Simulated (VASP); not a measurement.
HW12Br, 14 atoms in the cell. The cell holds a slab with vacuum, 14 atoms: a = 5.472 Å, b = 5.472 Å, c = 23.997 Å, α = 90.00°, β = 90.00°, γ = 109.47°. 

* Program: VASP 6.6.1
* Task: single point
* Functional: PBE
* Dispersion: D3(BJ)
* Potentials or basis: VASP PAW PBE potentials, release 64 (W_sv, Br, H)
* Cutoff: 400 eV
* k mesh: 4 × 4 × 1
* Occupations: gaussian, width 0.1 eV
* Spin: no spin polarisation
* Dipole correction: yes
* Further INCAR settings: ALGO = Normal; EDIFF = 1e-06; NBANDS = 101; NELMDL = -8

Potentials or basis: VASP PAW PBE potentials, release 64 (W_sv, Br, H).

Command:

```sh
$ cat potpaw_PBE.64/W_sv/POTCAR potpaw_PBE.64/Br/POTCAR potpaw_PBE.64/H/POTCAR > POTCAR
$ mpirun -np 1 vasp_std > vasp.out
```

Hardware: 1 thread of Oxide Virtual Turin-like Processor, with other jobs on the host.

Estimate the wall time of this run.

Run time: 15 min on 1 thread of Oxide Virtual Turin-like Processor, on a shared host, peak memory 0.56 GiB. Counts: scf iterations 34, k points 7.
